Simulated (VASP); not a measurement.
# InPd in VASP: notebook

InPd is run at these levels: PBE; tasks: single point.

Everything below comes from runs of VASP 6.6.1. Logs are shortened: lines on timing, memory, paths and dates and some standing lists are left out, and cuts for length are marked.

## Step 1: The cell of the first run

Symmetry: Pmm2, No. 25, orthorhombic system. The conventional cell has a = 3.151 Å, b = 3.382 Å, c = 3.382 Å, α = 90.00°, β = 90.00°, γ = 90.00°. In (site symmetry mm2) has 8 Pd at 2.76 to 2.98 Å and 6 In at 3.15 to 3.38 Å within 3.6 Å. Within 3.6 Å of Pd (site symmetry mm2) lie 8 In at 2.76 to 2.98 Å and 6 Pd at 3.15 to 3.38 Å.

## Step 2: Single point, PBE (atoms displaced along a vibrational mode, the cell strained)

Contents of INCAR:

```
PREC = Accurate
ENCUT = 520
EDIFF = 1E-6
ISMEAR = 0
SIGMA = 0.15
LREAL = F
LASPH = T
NELM = 100
ALGO = Fast
ISIF = 2
LWAVE = F
LCHARG = T
GGA = PE
LELF = T
LVHAR = T
NBANDS = 18
```

Contents of KPOINTS:

```
regular mesh
0
Gamma
  14 14 14
```

Contents of POSCAR:

```
InPd
1.0
    3.3824415010      0.0000000000      0.0000000000
    0.0000000000      3.3824415010      0.0000000000
    0.0000000000      0.0000000000      3.1509077861
In Pd
1 1
Direct
   -0.0269202079      0.0000000000      0.0000000000
    0.5290445821      0.5000000000      0.5000000000
```

Potentials or basis: VASP PAW PBE potentials, release 64 (In_d, Pd).

On the command line:

```sh
$ cat potpaw_PBE.64/In_d/POTCAR potpaw_PBE.64/Pd/POTCAR > POTCAR
$ mpirun -np 1 vasp_std > vasp.out
```

OUTCAR:

```text
PREC = Accurate
   ENCUT = 520
   EDIFF = 1E-6
   ISMEAR = 0
   LREAL = F
   LASPH = T
   NELM = 100
   ISIF = 2
   GGA = PE

 ion  position               nearest neighbor table
   1  0.973  0.000  0.000-   2 2.76   2 2.76   2 2.76   2 2.76   2 2.98   2 2.98   2 2.98   2 2.98

   2  0.529  0.500  0.500-   1 2.76   1 2.76   1 2.76   1 2.76   1 2.98   1 2.98   1 2.98   1 2.98

  LATTYP: Found a simple tetragonal cell.
 ALAT       =     3.3824415010
 C/A-ratio  =     0.9315483461

  Lattice vectors:

 A1 = (   3.3824415010,   0.0000000000,   0.0000000000)
 A2 = (   0.0000000000,   3.3824415010,   0.0000000000)
 A3 = (   0.0000000000,   0.0000000000,   3.1509077861)

Analysis of symmetry for initial positions (statically):
=====================================================================
 Subroutine PRICEL returns:
 Original cell was already a primitive cell.

 Routine SETGRP: Setting up the symmetry group for a
 simple tetragonal supercell.

 Subroutine GETGRP returns: Found  4 space group operations
 (whereof  4 operations were pure point group operations)
 out of a pool of 16 trial point group operations.

The static configuration has the point symmetry C_2v.

Analysis of symmetry for dynamics (positions and initial velocities):
=====================================================================
 Subroutine PRICEL returns:
 Original cell was already a primitive cell.

 Routine SETGRP: Setting up the symmetry group for a
 simple tetragonal supercell.

 Subroutine GETGRP returns: Found  4 space group operations
 (whereof  4 operations were pure point group operations)
 out of a pool of 16 trial point group operations.

The dynamic configuration has the point symmetry C_2v.

 Subroutine INISYM returns: Found  4 space group operations
 (whereof  4 operations are pure point group operations),
 and found     1 'primitive' translations

----------------------------------------------------------------------------------------

                                     Primitive cell

  volume of cell :      36.0493

  direct lattice vectors                    reciprocal lattice vectors
     3.382441501  0.000000000  0.000000000     0.295644433  0.000000000  0.000000000
     0.000000000  3.382441501  0.000000000     0.000000000  0.295644433  0.000000000
     0.000000000  0.000000000  3.150907786     0.000000000  0.000000000  0.317368856

  length of vectors
     3.382441501  3.382441501  3.150907786     0.295644433  0.295644433  0.317368856

  position of ions in fractional coordinates (direct lattice)
[... 75 lines left out ...]
   LSORBIT =      F    spin-orbit coupling
   LASPH  =      T    aspherical Exc in radial PAW
   ENCUT  =  520.0 eV  38.22 Ry    6.18 a.u.   6.29  6.29  5.86*2*pi/ulx,y,z
   NELM   =    100;   NELMIN=  2; NELMDL= -5     # of ELM steps
   EDIFF  = 0.1E-05   stopping-criterion for ELM
   LREAL  =      F    real-space projection
   EDIFFG = 0.1E-04   stopping-criterion for IOM
   NSW    =      0    number of steps for IOM
   IBRION =     -1    ionic relax: 0-MD 1-quasi-New 2-CG
   NFREE  =      0    steps in history (QN), initial steepest desc. (CG)
   ISIF   =      2    stress and relaxation
   ISYM   =      2    0-nonsym 1-usesym 2-fastsym
   POTIM  = 0.5000    time-step for ionic-motion
   TEBEG  =    0.0;   TEEND  =   0.0 temperature during run
   PSTRESS=    0.0 pullay stress
   NELECT =      23.0000    total number of electrons
   NUPDOWN=      -1.0000    fix difference up-down
   EMIN   =  10.00;   EMAX   =-10.00  energy-range for DOS
   EFERMI =   0.00;   METHOD = LEGACY
   ISMEAR =     0;   SIGMA  =   0.15  broadening in eV -4-tet -1-fermi 0-gaus
   EFERMI_NEDOS =   21; number of points for ismear=-14 and -15
   IALGO  =     68    algorithm
   IMIX   =      4    mixing-type and parameters
     AMIX     =   0.40;   BMIX     =  1.00
     AMIX_MAG =   1.60;   BMIX_MAG =  1.00
  volume/ion in A,a.u.               =      18.02       121.64
  Fermi-wavevector in a.u.,A,eV,Ry     =   1.409349  2.663284 27.024787  1.986266
  Thomas-Fermi vector in A             =   2.531414
   LORBIT       =      0    0 simple, 1 ext, 2 COOP (PROOUT), +10 PAW based schemes
   GGA     = PE    functional components
   LHFCALC =     F    Hartree Fock is set to
   AEXX    =    0.0000 exact exchange contribution
   IVDW    =     0    specifies the selected vdW correction
   LEPSILON=     F    determine dielectric tensor
   LRPA    =     F    only Hartree local field effects (RPA)
 non-spin polarized calculation
 RMM-DIIS sequential band-by-band and
 Gauss-broadening in eV      SIGMA  =   0.15
  energy-cutoff  :      520.00
  volume of cell :       36.05
 maximum number of plane-waves:       996
 NGX is ok and might be reduce to    28

 number of electron      23.0000002 magnetization

 Free energy of the ion-electron system (eV)
  ---------------------------------------------------
  ext. energy  EPLUGINS =         0.00000000
  ---------------------------------------------------
  free energy    TOTEN  =        -8.67253144 eV

  energy without entropy =       -8.66335039  energy(sigma->0) =       -8.66794091

 E-fermi :  10.0975     XC(G=0): -12.0587

 val. band max:       10.0912525873   @ k =   0.4286   0.3571   0.2143
 cond. band min:      10.1034470116   @ k =  -0.2143   0.4286   0.3571
 fundamental gap:      0.0121944242
 Fermi energy:        10.0974731282

 k-point     1 :       0.0000    0.0000    0.0000
  band No.  band energies     occupation
      1      -4.9133      2.00000
      2      -4.7975      2.00000
      3      -4.4939      2.00000
      4      -4.4531      2.00000
      5      -4.4474      2.00000
      6       0.2183      2.00000
[... 481 lines left out ...]
      5      -4.4385      2.00000
      6       2.1188      2.00000
[... 10 lines left out ...]
     17      21.7682      0.00000
     18      23.9203      0.00000

 [... further k-points ...]
[... 5 lines left out ...]
  --------------------------------------------------------------------------------------
  -------------------------------------------------------------------------------------
  Total        0.0671076      0.3680407      0.8708479      0.0000000      0.0000000      0.0000000
  in kB        2.9825392     16.3572427     38.7040662      0.0000000      0.0000000      0.0000000
  external PRESSURE =      19.3479494 kB  Pullay stress =       0.0000000 kB

 VOLUME and BASIS-vectors are now :
 -----------------------------------------------------------------------------
  energy-cutoff  :      520.00
  volume of cell :       36.05
      direct lattice vectors                 reciprocal lattice vectors
     3.382441501  0.000000000  0.000000000     0.295644433  0.000000000  0.000000000
     0.000000000  3.382441501  0.000000000     0.000000000  0.295644433  0.000000000
     0.000000000  0.000000000  3.150907786     0.000000000  0.000000000  0.317368856

 POSITION                                       TOTAL-FORCE (eV/Angst)
 -----------------------------------------------------------------------------------
      3.29139      0.00000      0.00000         0.707671      0.000000      0.000000
      1.78946      1.69122      1.57545        -0.707671      0.000000      0.000000
 -----------------------------------------------------------------------------------
    total drift:                                0.000580     -0.000000     -0.000001

  FREE ENERGIE OF THE ION-ELECTRON SYSTEM (eV)
  ---------------------------------------------------
  free  energy   TOTEN  =        -8.6725314362 eV

  energy  without entropy=       -8.6633503925  energy(sigma->0) =       -8.66794091
```

OSZICAR:

```text
N       E                     dE             d eps       ncg     rms          rms(c)
DAV:   1     0.168279360864E+03    0.16828E+03   -0.11123E+04 18760   0.166E+03
DAV:   2     0.575665555358E+00   -0.16770E+03   -0.16085E+03 18670   0.368E+02
DAV:   3    -0.866675998093E+01   -0.92424E+01   -0.91483E+01 21078   0.909E+01
DAV:   4    -0.887125879463E+01   -0.20450E+00   -0.20436E+00 22308   0.121E+01
DAV:   5    -0.888063157897E+01   -0.93728E-02   -0.93723E-02 25022   0.251E+00    0.612E+00
RMM:   6    -0.871255088115E+01    0.16808E+00   -0.26117E-01 21348   0.568E+00    0.310E+00
RMM:   7    -0.867762929960E+01    0.34922E-01   -0.56405E-02 22243   0.235E+00    0.118E+00
RMM:   8    -0.867300625828E+01    0.46230E-02   -0.22237E-02 23134   0.139E+00    0.355E-01
RMM:   9    -0.867243240619E+01    0.57385E-03   -0.31688E-03 26463   0.847E-01    0.134E-01
RMM:  10    -0.867251677863E+01   -0.84372E-04   -0.11995E-03 26139   0.337E-01    0.663E-02
RMM:  11    -0.867252940487E+01   -0.12626E-04   -0.22704E-04 30232   0.154E-01    0.268E-02
RMM:  12    -0.867253090481E+01   -0.14999E-05   -0.44483E-05 28050   0.580E-02    0.110E-02
RMM:  13    -0.867253199611E+01   -0.10913E-05   -0.10220E-05 25294   0.317E-02    0.521E-03
RMM:  14    -0.867253143619E+01    0.55991E-06   -0.31660E-06 15199   0.160E-02
   1 F= -.86725314E+01 E0= -.86679409E+01  d E =-.918104E-02
```

stdout:

```text
POSCAR found type information on POSCAR InPd
 POSCAR found :  2 types and       2 ions
 scaLAPACK will be used
 LDA part: xc-table for (Slater+PW92), standard interpolation
 POSCAR, INCAR and KPOINTS ok, starting setup
 FFT: planning ... GRIDC
 FFT: planning ... GRID_SOFT
 FFT: planning ... GRID
 WAVECAR not read
 entering main loop
WARNING in EDDRMM: call to ZHEGV failed, returncode =   6  3     18
WARNING in EDDRMM: call to ZHEGV failed, returncode =   6  3     17
WARNING in EDDRMM: call to ZHEGV failed, returncode =   6  3     16
WARNING in EDDRMM: call to ZHEGV failed, returncode =   8  4     17
```

Wall time 2.4 min (1 thread of Intel Xeon 6975P-C (Granite Rapids), shared host); peak memory 0.44 GiB.

Results:

```yaml
Free_energy: -8.6725 eV
Pressure: 1.9 GPa
Largest_force: 0.708 eV/Å
Band_gap_on_the_k_mesh: zero (an odd number of electrons rules out a gap without spin polarisation)
```

Forces on the atoms (eV/Å):
```
In   0.708  0.000  0.000
Pd  -0.708  0.000  0.000
```

Stress tensor (GPa, compression positive):
```
0.30 0.00 0.00
0.00 1.64 0.00
0.00 0.00 3.87
```

Caveat: the cell differs from its parent crystal (atoms displaced along a vibrational mode, the cell strained); spin-orbit coupling is left out, which moves the levels of the heavy elements.

## Step 3: Single point, PBE (atoms displaced along a vibrational mode, the cell strained)

Contents of INCAR:

```
  ALGO = Fast
  EDIFF = 1E-7
  ENCUT = 520
  GGA = PE
  ISIF = 2
  ISMEAR = 0
  LASPH = True
  LCHARG = False
  LREAL = False
  LWAVE = False
  NBANDS = 18
  NELM = 100
  PREC = Accurate
  SIGMA = 0.15
```

Contents of KPOINTS:

```
k-points
0
Gamma
  14 14 14
```

Contents of POSCAR:

```
InPd
1.0
    3.2280856910      0.0000000000      0.0000000000
    0.0000000000      3.2280856910      0.0000000000
    0.0000000000      0.0000000000      3.4596194059
In Pd
1 1
Direct
   -0.0269202079      0.0000000000      0.0000000000
    0.5290445821      0.5000000000      0.5000000000
```

Potentials or basis: VASP PAW PBE potentials, release 64 (In_d, Pd).

On the command line:

```sh
$ cat potpaw_PBE.64/In_d/POTCAR potpaw_PBE.64/Pd/POTCAR > POTCAR
$ mpirun -np 1 vasp_std > vasp.out
```

It took 3.2 min on 1 thread of Intel Xeon Platinum 8259CL at 2.50GHz (Skylake/Cascade Lake), shared host; peak memory 0.43 GiB.

It converged, with:

```
Free energy            : -8.6885 eV
Pressure               : 1.6 GPa
Largest force          : 0.602 eV/Å
Band gap on the k mesh : zero (an odd number of electrons rules out a gap without spin polarisation)
```

Forces on the atoms (eV/Å):
```
In   0.602  0.000  0.000
Pd  -0.602  0.000  0.000
```

Stress tensor (GPa, compression positive):
```
1.47 0.00 0.00
0.00 2.45 0.00
0.00 0.00 0.86
```

Levels at points of the mesh, in eV from the Fermi level:
```
           k point  band 9  band 10  band 11  band 12  band 13  band 14  band 15  band 16
(0.00, 0.00, 0.00)   -2.31    -2.31    -2.14     2.96     4.79     4.95     8.34    10.48
(0.50, 0.00, 0.00)   -3.45    -3.04    -2.37    -0.88     8.29     9.04     9.70     9.81
(0.00, 0.50, 0.00)   -3.47    -3.00    -2.34    -0.92     8.57     9.03     9.45     9.46
(0.50, 0.50, 0.00)   -2.78    -2.05    -1.91    -1.55     1.51     2.78     8.48    10.55
(0.00, 0.00, 0.50)   -3.07    -3.01    -2.17    -1.60     8.78     9.42    10.29    10.58
(0.50, 0.00, 0.50)   -2.57    -2.55    -2.08    -1.79     1.13     2.16     9.80    11.50
(0.00, 0.50, 0.50)   -2.71    -2.31    -2.06    -1.80     1.14     2.18     9.88    11.62
(0.50, 0.50, 0.50)   -1.81    -1.53    -0.15     3.27     3.47     3.75     4.00     4.47
```

Caveat: the cell differs from its parent crystal (atoms displaced along a vibrational mode, the cell strained); spin-orbit coupling is left out, which moves the levels of the heavy elements.

## Step 4: Single point, PBE (atoms displaced along a vibrational mode)

Contents of INCAR:

```
SYSTEM = InPd
  ALGO = Fast
  EDIFF = 1E-6
  ENCUT = 520
  GGA = PE
  ISIF = 2
  ISMEAR = 0
  LASPH = .TRUE.
  LCHARG = .FALSE.
  LREAL = .FALSE.
  LWAVE = .FALSE.
  NBANDS = 18
  NELM = 80
  PREC = Accurate
  SIGMA = 0.15
```

Contents of KPOINTS:

```
k-points
0
G
  14 14 14
  0 0 0
```

Contents of POSCAR:

```
InPd
1.0
    3.3052635960      0.0000000000      0.0000000000
    0.0000000000      3.3052635960      0.0000000000
    0.0000000000      0.0000000000      3.3052635960
In Pd
1 1
Direct
   -0.0215361663      0.0000000000      0.0000000000
    0.5232356657      0.5000000000      0.5000000000
```

On the command line:

```sh
$ cat potpaw_PBE.64/In_d/POTCAR potpaw_PBE.64/Pd/POTCAR > POTCAR
$ mpirun -np 1 vasp_std > vasp.out
```

It took 93 s on 1 thread of Oxide Virtual Turin-like, shared host; peak memory 0.28 GiB.

Results (log left out):

- Free energy: -8.7130 eV
- Pressure: 0.9 GPa
- Largest force: 0.526 eV/Å
- Band gap on the k mesh: zero (an odd number of electrons rules out a gap without spin polarisation)

Forces in eV/Å, atoms in the order of the input:
```
In   0.526  0.000  0.000
Pd  -0.526  0.000  0.000
```

Stress tensor (GPa, compression positive):
```
0.41 0.00 0.00
0.00 1.18 0.00
0.00 0.00 1.18
```

Levels at points of the mesh, in eV from the Fermi level:
```tsv
k point	band 9	band 10	band 11	band 12	band 13	band 14	band 15	band 16
(0.00, 0.00, 0.00)	-2.26	-2.26	-2.26	4.15	4.15	4.25	8.95	10.27
(0.50, 0.00, 0.00)	-3.18	-3.18	-2.32	-1.12	9.14	9.14	9.76	10.48
(0.00, 0.50, 0.00)	-3.19	-3.15	-2.30	-1.15	8.76	9.29	10.00	10.24
(0.50, 0.50, 0.00)	-2.64	-2.25	-2.17	-1.70	1.27	2.33	9.27	11.23
(0.00, 0.50, 0.50)	-2.74	-2.15	-2.15	-1.71	1.27	2.34	9.33	11.30
(0.50, 0.50, 0.50)	-1.67	-1.66	-0.20	3.44	3.44	3.73	4.26	4.53
```

Caveat: the cell differs from its parent crystal (atoms displaced along a vibrational mode); spin-orbit coupling is left out, which moves the levels of the heavy elements.

## Step 5: Summary

```csv
cell,further INCAR settings,gap on the mesh (eV),pressure (GPa),largest force (eV/Å)
"a = 3.382, b = 3.382, c = 3.151 Å, 2 atoms, atomic positions A",ALGO = Fast; EDIFF = 1e-06; NBANDS = 18,none,1.9,0.71
"a = 3.228, b = 3.228, c = 3.460 Å, 2 atoms, atomic positions A",ALGO = Fast; EDIFF = 1e-07; NBANDS = 18,none,1.6,0.60
"a = 3.305 Å, 2 atoms, atomic positions B",ALGO = Fast; EDIFF = 1e-06; NBANDS = 18,none,0.9,0.53
```

Alike in all rows: task single point; level PBE; potentials or basis VASP PAW PBE potentials, release 64 (In_d, Pd); no spin polarisation; k mesh 14 × 14 × 14; cutoff (eV) 520; smearing gaussian 0.15 eV.

Caveats: spin-orbit coupling is left out, which moves the levels of the heavy elements.

Total energies depend on the potentials used, so only differences within one code and one set of settings carry meaning.
